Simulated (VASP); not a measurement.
# BeCd2Se3 (P-4m2) in VASP: single point with PBE

Aim: the single point of BeCd2Se3 with PBE.

Program: VASP 6.6.1. These are calculated values, not measurements. Logs are shortened: lines on timing, memory, paths and dates and some standing lists are left out, and cuts for length are marked.

### Step 1. The cell of the first run

The structure is tetragonal, space group P-4m2 (No. 115). The conventional cell has a = 3.705 Å, b = 3.705 Å, c = 11.930 Å, α = 90.00°, β = 90.00°, γ = 90.00°. Be (site symmetry -4m2) has 4 Se at 2.62 Å within 3.5 Å. Within 3.8 Å of Cd (site symmetry 2mm) lie 5 Se at 2.72 to 2.87 Å and 8 Cd at 3.38 to 3.70 Å. Se (site symmetry 2mm) has 5 Cd at 2.72 to 2.87 Å and 4 Se at 3.70 Å within 3.8 Å. Se (site symmetry -4m2) has 4 Be at 2.62 Å within 3.5 Å.

### Step 2. Single point, PBE

POSCAR reads:

```
BeCd2Se3
1.0
    3.7049075687      0.0000000000      0.0000000000
    0.0000000000      3.7049075687      0.0000000000
    0.0000000000      0.0000000000     11.9297967263
Be Cd Se
1 2 3
Direct
    0.0000000000      0.0000000000      0.0000000000
    0.5000000000      0.0000000000      0.4102976497
    0.0000000000      0.5000000000      0.5897023503
    0.5000000000      0.0000000000      0.6504841166
    0.0000000000      0.5000000000      0.3495158834
    0.5000000000      0.5000000000      0.0000000000
```

INCAR.step1 reads:

```
PREC     = Accurate       # precision mode
ENCUT    = 520            # plane-wave cutoff, eV
EDIFF    = 1E-6           # SCF threshold, eV
ISMEAR   = 0              # smearing method
SIGMA    = 0.1            # smearing width, eV
LREAL    = False          # projectors in reciprocal space
LASPH    = True           # aspherical terms in the spheres
NELM     = 120            # most SCF steps
ALGO     = Normal         # electronic algorithm
ISIF     = 2              # what is computed and relaxed
LWAVE    = False          # write WAVECAR
LCHARG   = True           # write CHGCAR
GGA      = PE             # functional
NBANDS   = 31             # bands
GGA_COMPAT= False        
NEDOS    = 2001           # points of the DOS
LORBIT   = 11             # projections on sites
```

KPOINTS.step1 reads:

```
Automatic mesh
0
Gamma
  10 10 4
```

INCAR.step2 reads:

```
PREC     = Accurate       # precision mode
ENCUT    = 520            # plane-wave cutoff, eV
EDIFF    = 1E-6           # SCF threshold, eV
ISMEAR   = -5             # smearing method
SIGMA    = 0.1            # smearing width, eV
LREAL    = False          # projectors in reciprocal space
LASPH    = True           # aspherical terms in the spheres
NELM     = 120            # most SCF steps
ALGO     = Normal         # electronic algorithm
ISIF     = 2              # what is computed and relaxed
LWAVE    = False          # write WAVECAR
LCHARG   = False          # write CHGCAR
GGA      = PE             # functional
LORBIT   = 11             # projections on sites
NBANDS   = 31             # bands
NEDOS    = 2001           # points of the DOS
ICHARG   = 11             # starting density
GGA_COMPAT= False
```

KPOINTS.step2 reads:

```
Automatic mesh
0
Gamma
  15 15 6
```

Potentials or basis: VASP PAW PBE potentials, release 64 (Be, Cd, Se).

Run with:

```bash
$ cat potpaw_PBE.64/Be/POTCAR potpaw_PBE.64/Cd/POTCAR potpaw_PBE.64/Se/POTCAR > POTCAR
$ cp INCAR.step1 INCAR
$ cp KPOINTS.step1 KPOINTS
$ mpirun -np 1 vasp_std > vasp.out
$ cp INCAR.step2 INCAR
$ cp KPOINTS.step2 KPOINTS
$ mpirun -np 1 vasp_std > vasp.out
```

OUTCAR:

```text
PREC = Accurate
   ENCUT = 520
   EDIFF = 1E-6
   ISMEAR = -5
   LREAL = False
   LASPH = True
   NELM = 120
   ISIF = 2
   GGA = PE
   LORBIT = 11
   ICHARG = 11

 ion  position               nearest neighbor table
   1  0.000  0.000  0.000-
   2  0.500  0.000  0.410-   5 2.72   5 2.72   5 2.72   5 2.72   4 2.87   3 3.38   3 3.38   3 3.38
                             3 3.38
   3  0.000  0.500  0.590-   4 2.72   4 2.72   4 2.72   4 2.72   5 2.87   2 3.38   2 3.38   2 3.38
                             2 3.38
   4  0.500  0.000  0.650-   3 2.72   3 2.72   3 2.72   3 2.72   2 2.87
   5  0.000  0.500  0.350-   2 2.72   2 2.72   2 2.72   2 2.72   3 2.87
   6  0.500  0.500  0.000-

  LATTYP: Found a simple tetragonal cell.
 ALAT       =     3.7049075687
 C/A-ratio  =     3.2199984764

  Lattice vectors:

 A1 = (   3.7049075687,   0.0000000000,   0.0000000000)
 A2 = (   0.0000000000,   3.7049075687,   0.0000000000)
 A3 = (   0.0000000000,   0.0000000000,  11.9297967263)

Analysis of symmetry for initial positions (statically):
=====================================================================
 Subroutine PRICEL returns:
 Original cell was already a primitive cell.

 Routine SETGRP: Setting up the symmetry group for a
 simple tetragonal supercell.

 Subroutine GETGRP returns: Found  8 space group operations
 (whereof  8 operations were pure point group operations)
 out of a pool of 16 trial point group operations.

The static configuration has the point symmetry D_2d.

Analysis of symmetry for dynamics (positions and initial velocities):
=====================================================================
 Subroutine PRICEL returns:
 Original cell was already a primitive cell.

 Routine SETGRP: Setting up the symmetry group for a
 simple tetragonal supercell.

 Subroutine GETGRP returns: Found  8 space group operations
 (whereof  8 operations were pure point group operations)
 out of a pool of 16 trial point group operations.

The dynamic configuration has the point symmetry D_2d.

 Subroutine INISYM returns: Found  8 space group operations
 (whereof  8 operations are pure point group operations),
 and found     1 'primitive' translations

----------------------------------------------------------------------------------------

[... 112 lines left out ...]
   PSTRESS=    0.0 pullay stress
   NELECT =      44.0000    total number of electrons
   NUPDOWN=      -1.0000    fix difference up-down
   EMIN   =  10.00;   EMAX   =-10.00  energy-range for DOS
   EFERMI =   0.00;   METHOD = LEGACY
   ISMEAR =    -5;   SIGMA  =   0.10  broadening in eV -4-tet -1-fermi 0-gaus
   EFERMI_NEDOS =   21; number of points for ismear=-14 and -15
   IALGO  =     38    algorithm
   IMIX   =      4    mixing-type and parameters
     AMIX     =   0.40;   BMIX     =  1.00
     AMIX_MAG =   1.60;   BMIX_MAG =  1.00
  volume/ion in A,a.u.               =      27.29       184.18
  Fermi-wavevector in a.u.,A,eV,Ry     =   1.056403  1.996313 15.183940  1.115988
  Thomas-Fermi vector in A             =   2.191638
   LORBIT       =     11    0 simple, 1 ext, 2 COOP (PROOUT), +10 PAW based schemes
   GGA     = PE    functional components
   LHFCALC =     F    Hartree Fock is set to
   AEXX    =    0.0000 exact exchange contribution
   IVDW    =     0    specifies the selected vdW correction
   LEPSILON=     F    determine dielectric tensor
   LRPA    =     F    only Hartree local field effects (RPA)
 non-spin polarized calculation
 Fermi weights with tetrahedron method with Bloechl corrections
  energy-cutoff  :      520.00
  volume of cell :      163.75
 maximum number of plane-waves:      4438
 NGX is ok and might be reduce to    28

 number of electron      44.0000007 magnetization

 Free energy of the ion-electron system (eV)
  ---------------------------------------------------
  ext. energy  EPLUGINS =         0.00000000
  ---------------------------------------------------
  free energy    TOTEN  =       -16.22170653 eV

  energy without entropy =      -16.22170653  energy(sigma->0) =      -16.22170653

 E-fermi :   1.3002     XC(G=0):  -8.5051

 val. band max:        1.3773684317   @ k =   0.4667   0.0000   0.5000
 cond. band min:       1.3170942784   @ k =   0.4667   0.4000   0.5000
 fundamental gap:     -0.0602741533
 Fermi energy:         1.3001765327

 k-point     1 :       0.0000    0.0000    0.0000
  band No.  band energies     occupation
      1     -12.2776      2.00000
      2     -11.9793      2.00000
      3     -10.8913      2.00000
      4      -7.5430      2.00000
      5      -7.2851      2.00000
      6      -7.2851      2.00000
[... 805 lines left out ...]
     30       7.6653      0.00000
     31       7.9691      0.00000

 [... further k-points ...]

------------------------ aborting loop because EDIFF is reached ----------------------------------------

  FORCE on cell =-STRESS in cart. coord.  units (eV):
  Direction    XX          YY          ZZ          XY          YZ          ZX
  --------------------------------------------------------------------------------------
  -------------------------------------------------------------------------------------
  Total        0.8006532      0.8006532      0.8013567      0.0000000     -0.0000000      0.0000000
  in kB        7.8337049      7.8337049      7.8405887      0.0000000     -0.0000000      0.0000000
  external PRESSURE =       7.8359995 kB  Pullay stress =       0.0000000 kB

 VOLUME and BASIS-vectors are now :
 -----------------------------------------------------------------------------
  energy-cutoff  :      520.00
  volume of cell :      163.75
      direct lattice vectors                 reciprocal lattice vectors
     3.704907569  0.000000000  0.000000000     0.269912267  0.000000000  0.000000000
     0.000000000  3.704907569  0.000000000     0.000000000  0.269912267  0.000000000
     0.000000000  0.000000000 11.929796726     0.000000000  0.000000000  0.083823725

 POSITION                                       TOTAL-FORCE (eV/Angst)
 -----------------------------------------------------------------------------------
      0.00000      0.00000      0.00000         0.000000     -0.000000      0.000000
      1.85245      0.00000      4.89477         0.000000     -0.000000      0.015155
      0.00000      1.85245      7.03503        -0.000000     -0.000000     -0.015155
      1.85245      0.00000      7.76014         0.000000     -0.000000      0.041944
      0.00000      1.85245      4.16965         0.000000     -0.000000     -0.041944
      1.85245      1.85245      0.00000         0.000000      0.000000      0.000000
 -----------------------------------------------------------------------------------
    total drift:                                0.000000      0.000000      0.000000

  FREE ENERGIE OF THE ION-ELECTRON SYSTEM (eV)
  ---------------------------------------------------
  free  energy   TOTEN  =       -16.2217065322 eV

  energy  without entropy=      -16.2217065322  energy(sigma->0) =      -16.22170653

 total charge

# of ion       s       p       d       tot
------------------------------------------
    1        0.302   0.271   0.000   0.573
    2        0.428   0.290   9.571  10.289
    3        0.428   0.290   9.571  10.289
    4        1.474   2.356   0.025   3.855
    5        1.474   2.356   0.025   3.855
    6        1.452   2.300   0.010   3.762
--------------------------------------------------
tot          5.558   7.863  19.203  32.624
```

OUTCAR.step1:

```text
PREC = Accurate
   ENCUT = 520
   EDIFF = 1E-6
   ISMEAR = 0
   LREAL = False
   LASPH = True
   NELM = 120
   ISIF = 2
   GGA = PE
[... 1059 lines left out ...]

  FREE ENERGIE OF THE ION-ELECTRON SYSTEM (eV)
  ---------------------------------------------------
  free  energy   TOTEN  =       -16.2236266082 eV

  energy  without entropy=      -16.2172689899  energy(sigma->0) =      -16.22044780

 total charge

# of ion       s       p       d       tot
------------------------------------------
    1        0.318   0.272   0.000   0.590
    2        0.428   0.290   9.570  10.288
    3        0.428   0.290   9.570  10.288
    4        1.474   2.348   0.025   3.847
    5        1.474   2.348   0.025   3.847
    6        1.452   2.293   0.012   3.757
--------------------------------------------------
tot          5.573   7.842  19.202  32.617
```

OSZICAR.step1:

```text
N       E                     dE             d eps       ncg     rms          rms(c)
DAV:   1     0.275454597574E+03    0.27545E+03   -0.19988E+04  3906   0.125E+03
DAV:   2     0.134601711477E+01   -0.27411E+03   -0.26212E+03  4477   0.290E+02
DAV:   3    -0.172108853005E+02   -0.18557E+02   -0.18326E+02  4765   0.737E+01
DAV:   4    -0.174599749624E+02   -0.24909E+00   -0.24887E+00  4497   0.823E+00
DAV:   5    -0.174628897706E+02   -0.29148E-02   -0.29144E-02  4904   0.820E-01    0.990E+00
DAV:   6    -0.162978421149E+02    0.11650E+01   -0.21688E+00  4938   0.118E+01    0.800E+00
DAV:   7    -0.162250454947E+02    0.72797E-01   -0.74760E-01  4683   0.395E+00    0.343E+00
DAV:   8    -0.162226186142E+02    0.24269E-02   -0.79499E-02  4510   0.238E+00    0.458E-01
DAV:   9    -0.162227319166E+02   -0.11330E-03   -0.65484E-03  4637   0.738E-01    0.180E-01
DAV:  10    -0.162233829508E+02   -0.65103E-03   -0.87826E-04  4403   0.154E-01    0.749E-02
DAV:  11    -0.162235852732E+02   -0.20232E-03   -0.23641E-04  4640   0.103E-01    0.216E-02
DAV:  12    -0.162236171307E+02   -0.31857E-04   -0.40652E-05  4602   0.442E-02    0.126E-02
DAV:  13    -0.162236252106E+02   -0.80799E-05   -0.12662E-05  4571   0.144E-02    0.319E-03
DAV:  14    -0.162236262320E+02   -0.10213E-05   -0.10693E-06  3807   0.464E-03    0.151E-03
DAV:  15    -0.162236266082E+02   -0.37625E-06   -0.34515E-07  3559   0.261E-03
   1 F= -.16223627E+02 E0= -.16220448E+02  d E =-.635762E-02
```

Wall time 16 min (1 thread of Oxide Virtual Turin-like, shared host); peak memory 0.69 GiB.

What came out:

| Property | Result |
| --- | --- |
| Valence electrons inside the program's atomic spheres | Be 0.57; Cd 10.29; Se 3.85, 3.76 (each value once) |
